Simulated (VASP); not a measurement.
# BaZrO3 (Pm-3m) in VASP: single point with LDA

Aim: the single point of BaZrO3 with LDA.

Program: VASP 6.6.1. These are calculated values, not measurements. Logs are shortened: lines on timing, memory, paths and dates and some standing lists are left out, and cuts for length are marked.

## (1) The cell of the first run

It takes space group Pm-3m (No. 221, cubic). The conventional cell has a = 4.181 Å, b = 4.181 Å, c = 4.181 Å, α = 90.00°, β = 90.00°, γ = 90.00°. Within 3.9 Å of Ba (site symmetry m-3m) lie 12 O at 2.96 Å and 8 Zr at 3.62 Å. Within 2.8 Å of Zr (site symmetry m-3m) lie 6 O at 2.09 Å. O (site symmetry 4/mmm) has 2 Zr at 2.09 Å within 2.8 Å.

## (2) Single point, LDA

Contents of INCAR:

```
  PREC = Accurate
  ENCUT = 600
  EDIFF = 1E-6
  ISMEAR = 0
  SIGMA = 0.1
  LREAL = False
  LASPH = True
  NELM = 120
  ALGO = Normal
  ISIF = 2
  LWAVE = False
  LCHARG = False
  GGA = CA
  NBANDS = 28
  GGA_COMPAT = False
```

Contents of KPOINTS:

```
regular mesh
0
Gamma
  4 4 4
```

Contents of POSCAR:

```
BaZrO3
1.0
    4.1815000000      0.0000000000      0.0000000000
    0.0000000000      4.1815000000      0.0000000000
    0.0000000000      0.0000000000      4.1815000000
Ba Zr O
1 1 3
Direct
    0.5000000000      0.5000000000      0.5000000000
    0.0000000000      0.0000000000      0.0000000000
    0.5000000000      0.0000000000      0.0000000000
    0.0000000000      0.5000000000      0.0000000000
    0.0000000000      0.0000000000      0.5000000000
```

Potentials or basis: VASP PAW LDA potentials, release 64 (Ba_sv, Zr_sv, O).

Launch:

```
cat potpaw_LDA.64/Ba_sv/POTCAR potpaw_LDA.64/Zr_sv/POTCAR potpaw_LDA.64/O/POTCAR > POTCAR
mpirun -np 1 vasp_std > vasp.out
```

OUTCAR:

```text
PREC = Accurate
   ENCUT = 600
   EDIFF = 1E-6
   ISMEAR = 0
   LREAL = False
   LASPH = True
   NELM = 120
   ISIF = 2
   GGA = CA

 ion  position               nearest neighbor table
   1  0.500  0.500  0.500-   3 2.96   4 2.96   5 2.96   3 2.96   4 2.96   3 2.96   5 2.96   3 2.96
                             4 2.96   5 2.96   4 2.96   5 2.96   2 3.62   2 3.62   2 3.62   2 3.62
   2  0.000  0.000  0.000-   3 2.09   4 2.09   5 2.09   5 2.09   4 2.09   3 2.09   1 3.62   1 3.62
                             1 3.62   1 3.62   1 3.62   1 3.62   1 3.62   1 3.62
   3  0.500  0.000  0.000-   2 2.09   2 2.09   1 2.96   1 2.96   1 2.96   1 2.96
   4  0.000  0.500  0.000-   2 2.09   2 2.09   1 2.96   1 2.96   1 2.96   1 2.96
   5  0.000  0.000  0.500-   2 2.09   2 2.09   1 2.96   1 2.96   1 2.96   1 2.96

  LATTYP: Found a simple cubic cell.
 ALAT       =     4.1815000000

  Lattice vectors:

 A1 = (   4.1815000000,   0.0000000000,   0.0000000000)
 A2 = (   0.0000000000,   4.1815000000,   0.0000000000)
 A3 = (   0.0000000000,   0.0000000000,   4.1815000000)

Analysis of symmetry for initial positions (statically):
=====================================================================
 Subroutine PRICEL returns:
 Original cell was already a primitive cell.

 Routine SETGRP: Setting up the symmetry group for a
 simple cubic supercell.

 Subroutine GETGRP returns: Found 48 space group operations
 (whereof 48 operations were pure point group operations)
 out of a pool of 48 trial point group operations.

The static configuration has the point symmetry O_h .

Analysis of symmetry for dynamics (positions and initial velocities):
=====================================================================
 Subroutine PRICEL returns:
 Original cell was already a primitive cell.

 Routine SETGRP: Setting up the symmetry group for a
 simple cubic supercell.

 Subroutine GETGRP returns: Found 48 space group operations
 (whereof 48 operations were pure point group operations)
 out of a pool of 48 trial point group operations.

The dynamic configuration has the point symmetry O_h .

 Subroutine INISYM returns: Found 48 space group operations
 (whereof 48 operations are pure point group operations),
 and found     1 'primitive' translations

----------------------------------------------------------------------------------------

                                     Primitive cell

  volume of cell :      73.1133

  direct lattice vectors                    reciprocal lattice vectors
     4.181500000  0.000000000  0.000000000     0.239148631  0.000000000  0.000000000
     0.000000000  4.181500000  0.000000000     0.000000000  0.239148631  0.000000000
     0.000000000  0.000000000  4.181500000     0.000000000  0.000000000  0.239148631

  length of vectors
     4.181500000  4.181500000  4.181500000     0.239148631  0.239148631  0.239148631

  position of ions in fractional coordinates (direct lattice)
     0.500000000  0.500000000  0.500000000
     0.000000000  0.000000000  0.000000000
     0.500000000  0.000000000  0.000000000
     0.000000000  0.500000000  0.000000000
     0.000000000  0.000000000  0.500000000

  ion indices of the primitive-cell ions
   primitive index   ion index
                 1           1
                 2           2
                 3           3
                 4           4
                 5           5

----------------------------------------------------------------------------------------

 KPOINTS: regular mesh

Automatic generation of k-mesh.
 Grid dimensions read from file:
 generate k-points for:    4    4    4

 Generating k-lattice:

  Cartesian coordinates                     Fractional coordinates (reciprocal lattice)
     0.059787158  0.000000000  0.000000000     0.250000000  0.000000000  0.000000000
     0.000000000  0.059787158  0.000000000     0.000000000  0.250000000  0.000000000
     0.000000000  0.000000000  0.059787158     0.000000000  0.000000000  0.250000000

  Length of vectors
     0.059787158  0.059787158  0.059787158

  Shift w.r.t. Gamma in fractional coordinates (k-lattice)
     0.000000000  0.000000000  0.000000000

 Subroutine IBZKPT returns following result:
 ===========================================

 Found     10 irreducible k-points:

 Following reciprocal coordinates:
            Coordinates               Weight
  0.000000  0.000000  0.000000      1.000000
  0.250000  0.000000  0.000000      6.000000
  0.500000  0.000000  0.000000      3.000000
  0.250000  0.250000  0.000000     12.000000
  0.500000  0.250000  0.000000     12.000000
  0.500000  0.500000  0.000000      3.000000
  0.250000  0.250000  0.250000      8.000000
  0.500000  0.250000  0.250000     12.000000
  0.500000  0.500000  0.250000      6.000000
  0.500000  0.500000  0.500000      1.000000
   k-points           NKPTS =     10   k-points in BZ     NKDIM =     10   number of bands    NBANDS=     28
   number of dos      NEDOS =    301   number of ions     NIONS =      5
   total plane-waves  NPLWV =  46656
   dimension x,y,z NGX =    36 NGY =   36 NGZ =   36
   dimension x,y,z NGXF=    72 NGYF=   72 NGZF=   72
   ions per type =               1   1   3
   NGX,Y,Z   is equivalent  to a cutoff of  14.31, 14.31, 14.31 a.u.
   NGXF,Y,Z  is equivalent  to a cutoff of  28.63, 28.63, 28.63 a.u.
 SYSTEM =  unknown system
   PREC   = accura    normal or accurate (medium, high low for compatibility)
   ISTART =      0    job   : 0-new  1-cont  2-samecut
   ICHARG =      2    charge: 1-file 2-atom 10-const
   ISPIN  =      1    spin polarized calculation?
   LNONCOLLINEAR =      F non collinear calculations
   LSORBIT =      F    spin-orbit coupling
   LASPH  =      T    aspherical Exc in radial PAW
   ENCUT  =  600.0 eV  44.10 Ry    6.64 a.u.   8.35  8.35  8.35*2*pi/ulx,y,z
   NELM   =    120;   NELMIN=  2; NELMDL= -5     # of ELM steps
   EDIFF  = 0.1E-05   stopping-criterion for ELM
   LREAL  =      F    real-space projection
   EDIFFG = 0.1E-04   stopping-criterion for IOM
   NSW    =      0    number of steps for IOM
   IBRION =     -1    ionic relax: 0-MD 1-quasi-New 2-CG
   NFREE  =      0    steps in history (QN), initial steepest desc. (CG)
   ISIF   =      2    stress and relaxation
   ISYM   =      2    0-nonsym 1-usesym 2-fastsym
   POTIM  = 0.5000    time-step for ionic-motion
   TEBEG  =    0.0;   TEEND  =   0.0 temperature during run
   PSTRESS=    0.0 pullay stress
   NELECT =      40.0000    total number of electrons
   NUPDOWN=      -1.0000    fix difference up-down
   EMIN   =  10.00;   EMAX   =-10.00  energy-range for DOS
   EFERMI =   0.00;   METHOD = LEGACY
   ISMEAR =     0;   SIGMA  =   0.10  broadening in eV -4-tet -1-fermi 0-gaus
   EFERMI_NEDOS =   21; number of points for ismear=-14 and -15
   IALGO  =     38    algorithm
   IMIX   =      4    mixing-type and parameters
     AMIX     =   0.40;   BMIX     =  1.00
     AMIX_MAG =   1.60;   BMIX_MAG =  1.00
  volume/ion in A,a.u.               =      14.62        98.68
  Fermi-wavevector in a.u.,A,eV,Ry     =   1.338945  2.530239 24.392166  1.792774
  Thomas-Fermi vector in A             =   2.467376
   LORBIT       =      0    0 simple, 1 ext, 2 COOP (PROOUT), +10 PAW based schemes
   GGA     = CA    functional components
   LHFCALC =     F    Hartree Fock is set to
   AEXX    =    0.0000 exact exchange contribution
   IVDW    =     0    specifies the selected vdW correction
   LEPSILON=     F    determine dielectric tensor
   LRPA    =     F    only Hartree local field effects (RPA)
 non-spin polarized calculation
 Gauss-broadening in eV      SIGMA  =   0.10
  energy-cutoff  :      600.00
  volume of cell :       73.11
 maximum number of plane-waves:      2469
 NGX is ok and might be reduce to    36
   NGX = 17   NGY = 17   NGZ = 17

 number of electron      40.0000005 magnetization

 Free energy of the ion-electron system (eV)
  ---------------------------------------------------
  ext. energy  EPLUGINS =         0.00000000
  ---------------------------------------------------
  free energy    TOTEN  =       -45.72934833 eV

  energy without entropy =      -45.72934833  energy(sigma->0) =      -45.72934833

 E-fermi :   4.0926     XC(G=0): -11.2726

 val. band max:        3.5224955109   @ k =   0.5000   0.5000   0.5000
 cond. band min:       6.6010997569   @ k =   0.0000   0.0000   0.0000
 fundamental gap:      3.0786042460
 Fermi energy:         4.0926327817

 k-point     1 :       0.0000    0.0000    0.0000
  band No.  band energies     occupation
      1     -43.1046      2.00000
      2     -21.5912      2.00000
      3     -21.4523      2.00000
      4     -21.4523      2.00000
      5     -21.4523      2.00000
      6     -12.5469      2.00000
[... 20 lines left out ...]
     27      11.0855      0.00000
     28      11.0855      0.00000

 k-point     2 :       0.2500    0.0000    0.0000
  band No.  band energies     occupation
      1     -43.1028      2.00000
      2     -21.7462      2.00000
      3     -21.4484      2.00000
      4     -21.4484      2.00000
      5     -21.3933      2.00000
      6     -12.6144      2.00000
[... 20 lines left out ...]
     27      11.0871      0.00000
     28      11.4248      0.00000

 k-point     3 :       0.5000    0.0000    0.0000
  band No.  band energies     occupation
      1     -43.1010      2.00000
      2     -21.8739      2.00000
      3     -21.4446      2.00000
      4     -21.4446      2.00000
      5     -21.3546      2.00000
      6     -12.7460      2.00000
[... 20 lines left out ...]
     27      11.0735      0.00000
     28      12.0584      0.00000

 k-point     4 :       0.2500    0.2500    0.0000
  band No.  band energies     occupation
      1     -43.1010      2.00000
      2     -21.7339      2.00000
      3     -21.5800      2.00000
      4     -21.4448      2.00000
      5     -21.3771      2.00000
      6     -12.4937      2.00000
[... 144 lines left out ...]
     27      11.1279      0.00000
     28      12.3269      0.00000

 k-point     9 :       0.5000    0.5000    0.2500
  band No.  band energies     occupation
      1     -43.0957      2.00000
      2     -21.6963      2.00000
      3     -21.6963      2.00000
      4     -21.5679      2.00000
      5     -21.4706      2.00000
      6     -11.8506      2.00000
[... 20 lines left out ...]
     27      11.6403      0.00000
     28      13.0005      0.00000

 k-point    10 :       0.5000    0.5000    0.5000
  band No.  band energies     occupation
      1     -43.0940      2.00000
      2     -21.6909      2.00000
      3     -21.6909      2.00000
      4     -21.6909      2.00000
      5     -21.4509      2.00000
      6     -11.2648      2.00000
[... 20 lines left out ...]
     27      12.7422      0.00000
     28      12.7422      0.00000

------------------------ aborting loop because EDIFF is reached ----------------------------------------

  FORCE on cell =-STRESS in cart. coord.  units (eV):
  Direction    XX          YY          ZZ          XY          YZ          ZX
  --------------------------------------------------------------------------------------
  -------------------------------------------------------------------------------------
  Total       -1.2972608     -1.2972608     -1.2972608      0.0000000     -0.0000000      0.0000000
  in kB      -28.4276906    -28.4276906    -28.4276906      0.0000000     -0.0000000      0.0000000
  external PRESSURE =     -28.4276906 kB  Pullay stress =       0.0000000 kB

 VOLUME and BASIS-vectors are now :
 -----------------------------------------------------------------------------
  energy-cutoff  :      600.00
  volume of cell :       73.11
      direct lattice vectors                 reciprocal lattice vectors
     4.181500000  0.000000000  0.000000000     0.239148631  0.000000000  0.000000000
     0.000000000  4.181500000  0.000000000     0.000000000  0.239148631  0.000000000
     0.000000000  0.000000000  4.181500000     0.000000000  0.000000000  0.239148631

 POSITION                                       TOTAL-FORCE (eV/Angst)
 -----------------------------------------------------------------------------------
      2.09075      2.09075      2.09075         0.000000      0.000000      0.000000
      0.00000      0.00000      0.00000         0.000000      0.000000      0.000000
      2.09075      0.00000      0.00000         0.000000      0.000000      0.000000
      0.00000      2.09075      0.00000         0.000000      0.000000      0.000000
      0.00000      0.00000      2.09075         0.000000      0.000000      0.000000
 -----------------------------------------------------------------------------------
    total drift:                                0.000000      0.000000     -0.000000

  FREE ENERGIE OF THE ION-ELECTRON SYSTEM (eV)
  ---------------------------------------------------
  free  energy   TOTEN  =       -45.7293483331 eV

  energy  without entropy=      -45.7293483331  energy(sigma->0) =      -45.72934833
```

It took 26 s on 1 thread of Intel Xeon 8481C, shared host; peak memory 0.19 GiB.

What came out:

* Free energy: -45.7293 eV
* Pressure: -2.8 GPa
* Band gap on the k mesh: 3.08 eV (least direct gap 3.29 eV)

Caveat: spin-orbit coupling is left out, which moves the levels of the heavy elements. A k mesh can miss the band edges.
